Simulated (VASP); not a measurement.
# KScS2 (P1) in VASP: single point with PBEsol

Aim: the single point of KScS2 with PBEsol.

All numbers are computed with VASP 6.6.1; they aren't measurements. Logs are shortened: lines on timing, memory, paths and dates and some standing lists are left out, and cuts for length are marked.

## (1) The cell of the first run

The typed cell holds 16 atoms: a = 8.032 Å, b = 8.032 Å, c = 5.439 Å, α = 90.00°, β = 90.00°, γ = 90.00°.

## (2) Single point, PBEsol

Contents of INCAR:

```
SYSTEM = KScS2
ALGO = Normal
EDIFF = 1E-7
ENCUT = 520
GGA = PS
ISIF = 2
ISMEAR = -1
LASPH = .True.
LCHARG = .False.
LREAL = Auto
LWAVE = .False.
NBANDS = 78
NELM = 100
PREC = Accurate
SIGMA = 0.039
```

Contents of KPOINTS:

```
k-points
0
Gamma
  2 2 2
  0 0 0
```

Contents of POSCAR:

```
KScS2
1.0
    8.0316560000      0.0000000000      0.0000000000
    0.0000000000      8.0316560000      0.0000000000
    0.0000000000      0.0000000000      5.4391740000
K S Sc
4 8 4
Direct
   -0.0119078805      0.0081117767     -0.0153289819
   -0.0078166943      0.5054831781      0.0103885259
    0.4896605383     -0.0023875525      0.0031905580
    0.4980773579      0.4941619761     -0.0083957601
    0.0077513280     -0.0040762453      0.4806108427
    0.2393675725      0.2627578920     -0.0278577225
    0.0081833684      0.4950358930      0.5008249414
    0.2430324456      0.7463917777      0.0322552652
    0.5114748440      0.0021773841      0.4935784367
    0.7388028073      0.2373529195     -0.0235346396
    0.4889245755      0.5249230047      0.4973937219
    0.7475357510      0.7479289452      0.0158143498
    0.2709623022      0.2528994021      0.5245671494
    0.2581175040      0.7519973465      0.4880299840
    0.7571140995      0.2509133857      0.5291932194
    0.7633547801      0.7614165746      0.4693523318
```

Potentials or basis: VASP PAW PBE potentials, release 64 (K_sv, S, Sc_sv).

The run is started by

```sh
> cat potpaw_PBE.64/K_sv/POTCAR potpaw_PBE.64/S/POTCAR potpaw_PBE.64/Sc_sv/POTCAR > POTCAR
> mpirun -np 1 vasp_std > vasp.out
```

OUTCAR:

```text
SYSTEM = KScS2
   EDIFF = 1E-7
   ENCUT = 520
   GGA = PS
   ISIF = 2
   ISMEAR = -1
   LASPH = .True.
   LREAL = Auto
   NELM = 100
   PREC = Accurate

 ion  position               nearest neighbor table
   1  0.988  0.008  0.985-   5 2.70  10 2.72   5 2.75  12 2.85   6 2.87   8 2.95
   2  0.992  0.505  0.010-   7 2.67  12 2.77   7 2.78   6 2.79   8 2.80  10 2.97
   3  0.490  0.998  0.003-   9 2.67   9 2.78  10 2.78   8 2.83  12 2.88   6 2.93
   4  0.498  0.494  0.992-  11 2.70  11 2.76   6 2.79  10 2.83  12 2.86   8 2.89
   5  0.008  0.996  0.481-   1 2.70  16 2.72   1 2.75  14 2.81  15 2.88  13 2.96
   6  0.239  0.263  0.972-  13 2.45   4 2.79   2 2.79   1 2.87   3 2.93  13 3.02
[... 8 lines left out ...]
  15  0.757  0.251  0.529-  10 2.44   9 2.81   7 2.82   5 2.88  10 3.01  11 3.08
  16  0.763  0.761  0.469-  12 2.47   5 2.72   9 2.80   7 2.91  11 2.91  12 2.98

  LATTYP: Found a simple tetragonal cell.
 ALAT       =     8.0316560000
 C/A-ratio  =     0.6772170023

  Lattice vectors:

 A1 = (   8.0316560000,   0.0000000000,   0.0000000000)
 A2 = (   0.0000000000,   8.0316560000,   0.0000000000)
 A3 = (   0.0000000000,   0.0000000000,   5.4391740000)

Analysis of symmetry for initial positions (statically):
=====================================================================
 Subroutine PRICEL returns:
 Original cell was already a primitive cell.

 Routine SETGRP: Setting up the symmetry group for a
 simple tetragonal supercell.

 Subroutine GETGRP returns: Found  1 space group operations
 (whereof  1 operations were pure point group operations)
 out of a pool of 16 trial point group operations.

The static configuration has the point symmetry C_1 .

Analysis of symmetry for dynamics (positions and initial velocities):
=====================================================================
 Subroutine PRICEL returns:
 Original cell was already a primitive cell.

 Routine SETGRP: Setting up the symmetry group for a
 simple tetragonal supercell.

 Subroutine GETGRP returns: Found  1 space group operations
 (whereof  1 operations were pure point group operations)
 out of a pool of 16 trial point group operations.

The dynamic configuration has the point symmetry C_1 .

 Subroutine INISYM returns: Found  1 space group operations
 (whereof  1 operations are pure point group operations),
 and found     1 'primitive' translations

----------------------------------------------------------------------------------------

                                     Primitive cell

  volume of cell :     350.8675

  direct lattice vectors                    reciprocal lattice vectors
     8.031656000  0.000000000  0.000000000     0.124507325  0.000000000  0.000000000
     0.000000000  8.031656000  0.000000000     0.000000000  0.124507325  0.000000000
     0.000000000  0.000000000  5.439174000     0.000000000  0.000000000  0.183851445

  length of vectors
     8.031656000  8.031656000  5.439174000     0.124507325  0.124507325  0.183851445

  position of ions in fractional coordinates (direct lattice)
     0.988092120  0.008111777  0.984671018
     0.992183306  0.505483178  0.010388526
     0.489660538  0.997612448  0.003190558
     0.498077358  0.494161976  0.991604240
     0.007751328  0.995923755  0.480610843
     0.239367573  0.262757892  0.972142277
[... 8 lines left out ...]
     0.757114100  0.250913386  0.529193219
     0.763354780  0.761416575  0.469352332

  ion indices of the primitive-cell ions
   primitive index   ion index
                 1           1
                 2           2
                 3           3
                 4           4
                 5           5
                 6           6
[... 8 lines left out ...]
                15          15
                16          16

----------------------------------------------------------------------------------------

 KPOINTS: k-points

Automatic generation of k-mesh.
 Grid dimensions read from file:
 generate k-points for:    2    2    2

 Generating k-lattice:

  Cartesian coordinates                     Fractional coordinates (reciprocal lattice)
     0.062253662  0.000000000  0.000000000     0.500000000  0.000000000  0.000000000
     0.000000000  0.062253662  0.000000000     0.000000000  0.500000000  0.000000000
     0.000000000  0.000000000  0.091925723     0.000000000  0.000000000  0.500000000

  Length of vectors
     0.062253662  0.062253662  0.091925723

  Shift w.r.t. Gamma in fractional coordinates (k-lattice)
     0.000000000  0.000000000  0.000000000

 Subroutine IBZKPT returns following result:
 ===========================================

 Found      8 irreducible k-points:

 Following reciprocal coordinates:
            Coordinates               Weight
  0.000000  0.000000  0.000000      1.000000
  0.500000  0.000000  0.000000      1.000000
  0.000000  0.500000  0.000000      1.000000
  0.500000  0.500000  0.000000      1.000000
  0.000000  0.000000  0.500000      1.000000
  0.500000  0.000000  0.500000      1.000000
  0.000000  0.500000  0.500000      1.000000
  0.500000  0.500000  0.500000      1.000000
   k-points           NKPTS =      8   k-points in BZ     NKDIM =      8   number of bands    NBANDS=     78
   number of dos      NEDOS =    301   number of ions     NIONS =     16
   total plane-waves  NPLWV = 144000
   dimension x,y,z NGX =    60 NGY =   60 NGZ =   40
   dimension x,y,z NGXF=   120 NGYF=  120 NGZF=   80
   ions per type =               4   8   4
   NGX,Y,Z   is equivalent  to a cutoff of  12.42, 12.42, 12.23 a.u.
   NGXF,Y,Z  is equivalent  to a cutoff of  24.84, 24.84, 24.45 a.u.
 SYSTEM =  KScS2
   PREC   = accura    normal or accurate (medium, high low for compatibility)
   ISTART =      0    job   : 0-new  1-cont  2-samecut
   ICHARG =      2    charge: 1-file 2-atom 10-const
   ISPIN  =      1    spin polarized calculation?
   LNONCOLLINEAR =      F non collinear calculations
   LSORBIT =      F    spin-orbit coupling
   LASPH  =      T    aspherical Exc in radial PAW
   ENCUT  =  520.0 eV  38.22 Ry    6.18 a.u.  14.93 14.93 10.11*2*pi/ulx,y,z
   NELM   =    100;   NELMIN=  2; NELMDL= -5     # of ELM steps
   EDIFF  = 0.1E-06   stopping-criterion for ELM
   LREAL  =      T    real-space projection
   EDIFFG = 0.1E-05   stopping-criterion for IOM
   NSW    =      0    number of steps for IOM
   IBRION =     -1    ionic relax: 0-MD 1-quasi-New 2-CG
   NFREE  =      0    steps in history (QN), initial steepest desc. (CG)
   ISIF   =      2    stress and relaxation
   ISYM   =      2    0-nonsym 1-usesym 2-fastsym
   POTIM  = 0.5000    time-step for ionic-motion
   TEBEG  =    0.0;   TEEND  =   0.0 temperature during run
   PSTRESS=    0.0 pullay stress
   NELECT =     128.0000    total number of electrons
   NUPDOWN=      -1.0000    fix difference up-down
   EMIN   =  10.00;   EMAX   =-10.00  energy-range for DOS
   EFERMI =   0.00;   METHOD = LEGACY
   ISMEAR =    -1;   SIGMA  =   0.04  broadening in eV -4-tet -1-fermi 0-gaus
   EFERMI_NEDOS =   21; number of points for ismear=-14 and -15
   IALGO  =     38    algorithm
   IMIX   =      4    mixing-type and parameters
     AMIX     =   0.40;   BMIX     =  1.00
     AMIX_MAG =   1.60;   BMIX_MAG =  1.00
  volume/ion in A,a.u.               =      21.93       147.99
  Fermi-wavevector in a.u.,A,eV,Ry     =   1.169761  2.210528 18.617404  1.368341
  Thomas-Fermi vector in A             =   2.306229
   LORBIT       =      0    0 simple, 1 ext, 2 COOP (PROOUT), +10 PAW based schemes
   GGA     = PS    functional components
   LHFCALC =     F    Hartree Fock is set to
   AEXX    =    0.0000 exact exchange contribution
   IVDW    =     0    specifies the selected vdW correction
   LEPSILON=     F    determine dielectric tensor
   LRPA    =     F    only Hartree local field effects (RPA)
 non-spin polarized calculation
  energy-cutoff  :      520.00
  volume of cell :      350.87
 maximum number of plane-waves:      9508
 NGX is ok and might be reduce to    60
   NGX = 29   NGY = 29   NGZ = 21

 number of electron     127.9999999 magnetization

 Free energy of the ion-electron system (eV)
  ---------------------------------------------------
  ext. energy  EPLUGINS =         0.00000000
  ---------------------------------------------------
  free energy    TOTEN  =       -86.10892111 eV

  energy without entropy =      -86.10315435  energy(sigma->0) =      -86.10603773

 E-fermi :   2.9645     XC(G=0):  -9.7027

 val. band max:        2.8630947967   @ k =   0.0000   0.0000   0.0000
 cond. band min:       3.0719821189   @ k =   0.0000   0.0000   0.0000
 fundamental gap:      0.2088873222
 Fermi energy:         2.9644699764

 k-point     1 :       0.0000    0.0000    0.0000
  band No.  band energies     occupation
      1     -47.3920      2.00000
      2     -47.2852      2.00000
      3     -47.2418      2.00000
      4     -47.0725      2.00000
      5     -26.1414      2.00000
      6     -26.0758      2.00000
[... 68 lines left out ...]
     75       4.8234      0.00000
     76       4.9067      0.00000

 k-point     2 :       0.5000    0.0000    0.0000
  band No.  band energies     occupation
      1     -47.3920      2.00000
      2     -47.2852      2.00000
      3     -47.2418      2.00000
      4     -47.0725      2.00000
      5     -26.1408      2.00000
      6     -26.0746      2.00000
[... 68 lines left out ...]
     75       4.9822      0.00000
     76       4.9974      0.00000

 k-point     3 :       0.0000    0.5000    0.0000
  band No.  band energies     occupation
      1     -47.3920      2.00000
      2     -47.2852      2.00000
      3     -47.2418      2.00000
      4     -47.0725      2.00000
      5     -26.1410      2.00000
      6     -26.0751      2.00000
[... 384 lines left out ...]
     75       5.2505      0.00000
     76       5.3431      0.00000

 k-point     8 :       0.5000    0.5000    0.5000
  band No.  band energies     occupation
      1     -47.3920      2.00000
      2     -47.2852      2.00000
      3     -47.2418      2.00000
      4     -47.0725      2.00000
      5     -26.1403      2.00000
      6     -26.0737      2.00000
[... 68 lines left out ...]
     75       5.1165      0.00000
     76       5.1471      0.00000
 [bands above 76 left out]

------------------------ aborting loop because EDIFF is reached ----------------------------------------

  FORCE on cell =-STRESS in cart. coord.  units (eV):
  Direction    XX          YY          ZZ          XY          YZ          ZX
  --------------------------------------------------------------------------------------
  -------------------------------------------------------------------------------------
  Total       -0.8788583     -1.3653760      7.3867659     -0.5448705     -0.2130763      0.4570671
  in kB       -4.0131581     -6.2347595     33.7304214     -2.4880593     -0.9729769      2.0871197
  external PRESSURE =       7.8275013 kB  Pullay stress =       0.0000000 kB

 VOLUME and BASIS-vectors are now :
 -----------------------------------------------------------------------------
  energy-cutoff  :      520.00
  volume of cell :      350.87
      direct lattice vectors                 reciprocal lattice vectors
     8.031656000  0.000000000  0.000000000     0.124507325  0.000000000  0.000000000
     0.000000000  8.031656000  0.000000000     0.000000000  0.124507325  0.000000000
     0.000000000  0.000000000  5.439174000     0.000000000  0.000000000  0.183851445

 POSITION                                       TOTAL-FORCE (eV/Angst)
 -----------------------------------------------------------------------------------
      7.93602      0.06515      5.35580         0.673435     -0.378507     -0.018015
      7.96888      4.05987      0.05650        -0.117041     -0.294762     -0.537777
      3.93279      8.01248      0.01735        -0.216897     -0.110102     -0.467438
      4.00039      3.96894      5.39351         0.178266      0.307186      0.441006
      0.06226      7.99892      2.61413        -0.242461      0.058359      0.410327
      1.92252      2.11038      5.28765         0.261041     -0.603018     -0.577179
[... 8 lines left out ...]
      6.08088      2.01525      2.87837         0.357199     -0.075115      0.337743
      6.13100      6.11544      2.55289        -0.011916      0.001079     -0.404599
 -----------------------------------------------------------------------------------
    total drift:                                0.002528     -0.001285     -0.001323

  FREE ENERGIE OF THE ION-ELECTRON SYSTEM (eV)
  ---------------------------------------------------
  free  energy   TOTEN  =       -86.1089211125 eV

  energy  without entropy=      -86.1031543511  energy(sigma->0) =      -86.10603773
```

Wall time 4.1 min (1 thread of Intel Xeon 6975P-C (Granite Rapids), shared host); peak memory 0.42 GiB.

Results:

| Property | Result |
| --- | --- |
| Free energy | -86.1089 eV |
| Pressure | 0.8 GPa |
| Largest force | 0.911 eV/Å |
| Band gap on the k mesh | 0.21 eV |

Forces on the atoms (eV/Å):
```
K    0.673 -0.379 -0.018
K   -0.117 -0.295 -0.538
K   -0.217 -0.110 -0.467
K    0.178  0.307  0.441
S   -0.242  0.058  0.410
S    0.261 -0.603 -0.577
S   -0.309 -0.076  0.450
S   -0.009  0.261  0.305
S    0.006  0.305  0.512
S    0.034  0.691 -0.593
S    0.114 -0.370 -0.181
S   -0.229  0.200  0.512
Sc  -0.372  0.288  0.398
Sc  -0.117 -0.203 -0.587
Sc   0.357 -0.075  0.338
Sc  -0.012  0.001 -0.405
```

Stress tensor (GPa, compression positive):
```
-0.40 -0.25  0.21
-0.25 -0.62 -0.10
 0.21 -0.10  3.37
```

Caveat: the k points lie up to 0.58 Å⁻¹ apart; the atoms stand as in a frame of molecular dynamics; the PAW data sets were made with another functional, which shifts forces and pressure a little.
